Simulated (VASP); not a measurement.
# Mg (P6_3/mmc) in VASP: relaxation of volume and atoms at fixed shape with PBEsol

Aim: the relaxation of volume and atoms at fixed shape of Mg with PBEsol.

All numbers are computed with VASP 6.6.1; they aren't measurements. Logs are shortened: lines on timing, memory, paths and dates and some standing lists are left out, and cuts for length are marked.

### 1 The cell of the first run

It takes space group P6_3/mmc (No. 194, hexagonal). The conventional cell has a = 3.209 Å, b = 3.209 Å, c = 5.210 Å, α = 90.00°, β = 90.00°, γ = 120.00°. Within 4.2 Å of Mg (site symmetry -6m2) lie 12 Mg at 3.20 to 3.21 Å.

### 2 Relaxation of volume and atoms at fixed shape, PBEsol

Input file INCAR:

```
PREC = Accurate
ENCUT = 600
EDIFF = 1E-7
ISMEAR = -1
SIGMA = 0.05
LREAL = False
LASPH = True
NELM = 120
ALGO = Normal
ISIF = 8
LWAVE = False
LCHARG = False
GGA = PS
IBRION = 2
NSW = 50
EDIFFG = -0.02
GGA_COMPAT = False
NELMIN = 4
```

Input file KPOINTS:

```
Automatic mesh
0
Gamma
  8 8 5
```

Input file POSCAR:

```
Mg
1.0
    3.2093000000      0.0000000000      0.0000000000
   -1.6046500000      2.7793353300      0.0000000000
    0.0000000000      0.0000000000      5.2103000000
Mg
2
Direct
    0.3333333333      0.6666666667      0.2500000000
    0.6666666667      0.3333333333      0.7500000000
```

Potentials or basis: VASP PAW PBE potentials, release 64 (Mg).

On the command line:

```bash
> cat potpaw_PBE.64/Mg/POTCAR > POTCAR
> mpirun -np 1 vasp_std > vasp.out
```

OUTCAR:

```text
PREC = Accurate
   ENCUT = 600
   EDIFF = 1E-7
   ISMEAR = -1
   LREAL = False
   LASPH = True
   NELM = 120
   ISIF = 8
   GGA = PS
   IBRION = 2
   NSW = 50
   EDIFFG = -0.02
   NELMIN = 4

 ion  position               nearest neighbor table
   1  0.333  0.667  0.250-   2 3.20   2 3.20   2 3.20   2 3.20   2 3.20   2 3.20
   2  0.667  0.333  0.750-   1 3.20   1 3.20   1 3.20   1 3.20   1 3.20   1 3.20

  LATTYP: Found a hexagonal cell.
 ALAT       =     3.2093000000
 C/A-ratio  =     1.6235004518

  Lattice vectors:

 A1 = (   3.2093000000,   0.0000000000,   0.0000000000)
 A2 = (  -1.6046500000,   2.7793353300,   0.0000000000)
 A3 = (   0.0000000000,   0.0000000000,   5.2103000000)

Analysis of symmetry for initial positions (statically):
=====================================================================
 Subroutine PRICEL returns:
 Original cell was already a primitive cell.

 Routine SETGRP: Setting up the symmetry group for a
 hexagonal supercell.

 Subroutine GETGRP returns: Found 24 space group operations
 (whereof 12 operations were pure point group operations)
 out of a pool of 24 trial point group operations.

The static configuration has the point symmetry D_3d.
 The point group associated with its full space group is D_6h.

Analysis of symmetry for dynamics (positions and initial velocities):
=====================================================================
 Subroutine PRICEL returns:
 Original cell was already a primitive cell.

 Routine SETGRP: Setting up the symmetry group for a
 hexagonal supercell.

 Subroutine GETGRP returns: Found 24 space group operations
 (whereof 12 operations were pure point group operations)
 out of a pool of 24 trial point group operations.

The dynamic configuration has the point symmetry D_3d.
 The point group associated with its full space group is D_6h.

 Subroutine INISYM returns: Found 24 space group operations
 (whereof 12 operations are pure point group operations),
 and found     1 'primitive' translations

----------------------------------------------------------------------------------------

                                     Primitive cell

  volume of cell :      46.4744

  direct lattice vectors                    reciprocal lattice vectors
     3.209300000  0.000000000  0.000000000     0.311594429  0.179899127  0.000000000
    -1.604650000  2.779335330  0.000000000     0.000000000  0.359798254  0.000000000
     0.000000000  0.000000000  5.210300000     0.000000000  0.000000000  0.191927528

  length of vectors
     3.209300000  3.209300001  5.210300000     0.359798255  0.359798254  0.191927528

  position of ions in fractional coordinates (direct lattice)
     0.333333333  0.666666667  0.250000000
     0.666666667  0.333333333  0.750000000

  ion indices of the primitive-cell ions
   primitive index   ion index
                 1           1
                 2           2

----------------------------------------------------------------------------------------

 KPOINTS: Automatic mesh

Automatic generation of k-mesh.
 Grid dimensions read from file:
 generate k-points for:    8    8    5

 Generating k-lattice:

  Cartesian coordinates                     Fractional coordinates (reciprocal lattice)
     0.038949304  0.022487391  0.000000000     0.125000000 -0.000000000  0.000000000
     0.000000000  0.044974782  0.000000000     0.000000000  0.125000000  0.000000000
     0.000000000  0.000000000  0.038385506     0.000000000  0.000000000  0.200000000

  Length of vectors
     0.044974782  0.044974782  0.038385506

  Shift w.r.t. Gamma in fractional coordinates (k-lattice)
     0.000000000  0.000000000  0.000000000

 Subroutine IBZKPT returns following result:
 ===========================================

 Found     30 irreducible k-points:

 Following reciprocal coordinates:
            Coordinates               Weight
  0.000000  0.000000  0.000000      1.000000
  0.125000  0.000000  0.000000      6.000000
  0.250000  0.000000  0.000000      6.000000
  0.375000  0.000000  0.000000      6.000000
  0.500000  0.000000  0.000000      3.000000
  0.125000  0.125000  0.000000      6.000000
[... 16 lines left out ...]
  0.250000  0.000000  0.400000     12.000000
  0.375000  0.000000  0.400000     12.000000
 [... further k-points ...]
   k-points           NKPTS =     30   k-points in BZ     NKDIM =     30   number of bands    NBANDS=      6
   number of dos      NEDOS =    301   number of ions     NIONS =      2
   total plane-waves  NPLWV =  32928
   dimension x,y,z NGX =    28 NGY =   28 NGZ =   42
   dimension x,y,z NGXF=    56 NGYF=   56 NGZF=   84
   ions per type =               2
   NGX,Y,Z   is equivalent  to a cutoff of  14.50, 14.50, 13.40 a.u.
   NGXF,Y,Z  is equivalent  to a cutoff of  29.01, 29.01, 26.80 a.u.
 SYSTEM =  unknown system
   PREC   = accura    normal or accurate (medium, high low for compatibility)
   ISTART =      0    job   : 0-new  1-cont  2-samecut
   ICHARG =      2    charge: 1-file 2-atom 10-const
   ISPIN  =      1    spin polarized calculation?
   LNONCOLLINEAR =      F non collinear calculations
   LSORBIT =      F    spin-orbit coupling
   LASPH  =      T    aspherical Exc in radial PAW
   ENCUT  =  600.0 eV  44.10 Ry    6.64 a.u.   6.41  6.41 10.41*2*pi/ulx,y,z
   NELM   =    120;   NELMIN=  4; NELMDL= -5     # of ELM steps
   EDIFF  = 0.1E-06   stopping-criterion for ELM
   LREAL  =      F    real-space projection
   EDIFFG = -.2E-01   stopping-criterion for IOM
   NSW    =     50    number of steps for IOM
   IBRION =      2    ionic relax: 0-MD 1-quasi-New 2-CG
   NFREE  =      1    steps in history (QN), initial steepest desc. (CG)
   ISIF   =      8    stress and relaxation
   ISYM   =      2    0-nonsym 1-usesym 2-fastsym
   POTIM  = 0.5000    time-step for ionic-motion
   TEBEG  =    0.0;   TEEND  =   0.0 temperature during run
   PSTRESS=    0.0 pullay stress
   NELECT =       4.0000    total number of electrons
   NUPDOWN=      -1.0000    fix difference up-down
   EMIN   =  10.00;   EMAX   =-10.00  energy-range for DOS
   EFERMI =   0.00;   METHOD = LEGACY
   ISMEAR =    -1;   SIGMA  =   0.05  broadening in eV -4-tet -1-fermi 0-gaus
   EFERMI_NEDOS =   21; number of points for ismear=-14 and -15
   IALGO  =     38    algorithm
   IMIX   =      4    mixing-type and parameters
     AMIX     =   0.40;   BMIX     =  1.00
     AMIX_MAG =   1.60;   BMIX_MAG =  1.00
  volume/ion in A,a.u.               =      23.24       156.81
  Fermi-wavevector in a.u.,A,eV,Ry     =   0.722809  1.365911  7.108401  0.522453
  Thomas-Fermi vector in A             =   1.812866
   LORBIT       =      0    0 simple, 1 ext, 2 COOP (PROOUT), +10 PAW based schemes
   GGA     = PS    functional components
   LHFCALC =     F    Hartree Fock is set to
   AEXX    =    0.0000 exact exchange contribution
   IVDW    =     0    specifies the selected vdW correction
   LEPSILON=     F    determine dielectric tensor
   LRPA    =     F    only Hartree local field effects (RPA)
 conjugate gradient relaxation of ions
 non-spin polarized calculation
  energy-cutoff  :      600.00
  volume of cell :       46.47
 maximum number of plane-waves:      1578
 NGX is ok and might be reduce to    28

--------------------------------------- Ionic step        1  -------------------------------------------

 number of electron       4.0000000 magnetization

 Free energy of the ion-electron system (eV)
  ---------------------------------------------------
  ext. energy  EPLUGINS =         0.00000000
  ---------------------------------------------------
  free energy    TOTEN  =        -3.47133957 eV

  energy without entropy =       -3.46634540  energy(sigma->0) =       -3.46884249

------------------------ aborting loop because EDIFF is reached ----------------------------------------

  FORCE on cell =-STRESS in cart. coord.  units (eV):
  Direction    XX          YY          ZZ          XY          YZ          ZX
  --------------------------------------------------------------------------------------
  -------------------------------------------------------------------------------------
  Total       -0.3590555     -0.3590555     -0.2684434      0.0000000     -0.0000000      0.0000000
  in kB      -12.3782178    -12.3782179     -9.2544238      0.0000000     -0.0000000      0.0000000
  external PRESSURE =     -11.3369532 kB  Pullay stress =       0.0000000 kB

 VOLUME and BASIS-vectors are now :
 -----------------------------------------------------------------------------
  energy-cutoff  :      600.00
  volume of cell :       46.47
      direct lattice vectors                 reciprocal lattice vectors
     3.209300000  0.000000000  0.000000000     0.311594429  0.179899127  0.000000000
    -1.604650000  2.779335330  0.000000000     0.000000000  0.359798254  0.000000000
     0.000000000  0.000000000  5.210300000     0.000000000  0.000000000  0.191927528
[... 37 lines left out ...]
 POSITION                                       TOTAL-FORCE (eV/Angst)
 -----------------------------------------------------------------------------------
     -0.00000      1.83819      1.29224        -0.000000     -0.000000      0.000000
      1.59192      0.91910      3.87673         0.000000      0.000000      0.000000
 -----------------------------------------------------------------------------------
    total drift:                                0.000000     -0.000000      0.000000

  FREE ENERGIE OF THE ION-ELECTRON SYSTEM (eV)
  ---------------------------------------------------
  free  energy   TOTEN  =        -3.4763009356 eV

  energy  without entropy=       -3.4711632864  energy(sigma->0) =       -3.47373211

--------------------------------------- Ionic step        3  -------------------------------------------

 number of electron       4.0000000 magnetization

 Free energy of the ion-electron system (eV)
  ---------------------------------------------------
  ext. energy  EPLUGINS =         0.00000000
  ---------------------------------------------------
  free energy    TOTEN  =        -3.47663823 eV

  energy without entropy =       -3.47146144  energy(sigma->0) =       -3.47404984

 E-fermi :   2.6973     XC(G=0):  -8.5947

 val. band max:        2.6682793890   @ k =   0.2500   0.2500   0.2000
 cond. band min:       2.9653259415   @ k =   0.2500   0.1250   0.0000
 fundamental gap:      0.2970465526
 Fermi energy:         2.6972833860

 k-point     1 :       0.0000    0.0000    0.0000
  band No.  band energies     occupation
      1      -4.3195      2.00000
      2       0.9736      2.00000
      3       1.4602      2.00000
      4      13.7334      0.00000
      5      13.7334      0.00000
      6      13.8897      0.00000

 k-point     2 :       0.1250    0.0000    0.0000
  band No.  band energies     occupation
      1      -4.0083      2.00000
      2       1.2576      2.00000
      3       1.7611      2.00000
      4      10.1629      0.00000
      5      11.9965      0.00000
      6      12.7444      0.00000
[... 181 lines left out ...]
 k-point    23 :       0.2500    0.0000    0.4000
  band No.  band energies     occupation
      1      -2.1883      2.00000
      2      -1.0855      2.00000
      3       6.8749      0.00000
      4       7.7159      0.00000
      5       8.3223      0.00000
      6      10.4265      0.00000

 k-point    24 :       0.3750    0.0000    0.4000
  band No.  band energies     occupation
      1      -0.6792      2.00000
      2       0.3988      2.00000
      3       4.0848      0.00000
      4       5.1200      0.00000
      5       8.8014      0.00000
      6      10.6795      0.00000

 [... further k-points ...]
[... 5 lines left out ...]
  --------------------------------------------------------------------------------------
  -------------------------------------------------------------------------------------
  Total       -0.0314776     -0.0314776      0.0558075      0.0000000      0.0000000      0.0000000
  in kB       -1.1200549     -1.1200549      1.9857786      0.0000000      0.0000000      0.0000000
  external PRESSURE =      -0.0847771 kB  Pullay stress =       0.0000000 kB

 VOLUME and BASIS-vectors are now :
 -----------------------------------------------------------------------------
  energy-cutoff  :      600.00
  volume of cell :       45.03
      direct lattice vectors                 reciprocal lattice vectors
     3.175629072  0.000000000  0.000000000     0.314898238  0.181806582  0.000000000
    -1.587814536  2.750175451  0.000000000     0.000000000  0.363613165  0.000000000
     0.000000000  0.000000000  5.155635233     0.000000000  0.000000000  0.193962520

 POSITION                                       TOTAL-FORCE (eV/Angst)
 -----------------------------------------------------------------------------------
     -0.00000      1.83345      1.28891        -0.000000      0.000000      0.000000
      1.58781      0.91673      3.86673         0.000000      0.000000      0.000000
 -----------------------------------------------------------------------------------
    total drift:                                0.000000     -0.000000      0.000000

  FREE ENERGIE OF THE ION-ELECTRON SYSTEM (eV)
  ---------------------------------------------------
  free  energy   TOTEN  =        -3.4766382299 eV

  energy  without entropy=       -3.4714614422  energy(sigma->0) =       -3.47404984

 reached required accuracy - stopping structural energy minimisation
```

Wall time 28 s (1 thread of Intel Xeon 8481C, shared host); peak memory 0.18 GiB.

Results:

```yaml
Free_energy: -3.4766 eV
Relaxed_volume: 22.51 Å³/atom
Relaxed_cell: a = 3.176 Å, b = 3.176 Å, c = 5.156 Å, α = 90.00°, β = 90.00°, γ = 120.00°
Space_group_after_relaxing_to_0.1_Å: P6_3/mmc (No. 194)
Energy_gained_by_relaxing: 2.6 meV/atom
Ionic_steps: 3
Pressure_after_relaxing: 0.0 GPa
Band_gap_on_the_k_mesh: zero (bands 2 and 3 overlap by 2.24 eV)
```

Stress tensor (GPa, compression positive):
```
-0.11  0.00  0.00
 0.00 -0.11  0.00
 0.00  0.00  0.20
```

The path:
```
step  energy change (eV)  largest force (eV/Å)  pressure (GPa)  volume (Å³)
   1              0.0000                0.0000           -1.13        46.47
   2             -0.0050                0.0000           -0.30        45.38
   3             -0.0053                0.0000           -0.01        45.03
```

Final structure:
```xyz
2
Lattice="3.1756 0.0000 0.0000 -1.5878 2.7502 0.0000 0.0000 0.0000 5.1556" Properties=species:S:1:pos:R:3 pbc="T T T"
Mg    0.0000    1.8335    1.2889
Mg    1.5878    0.9167    3.8667
```

Caveat: the PAW data sets were made with another functional, which shifts forces and pressure a little.

The gap in the log of VASP goes by the Fermi energy; the results here count the filled bands.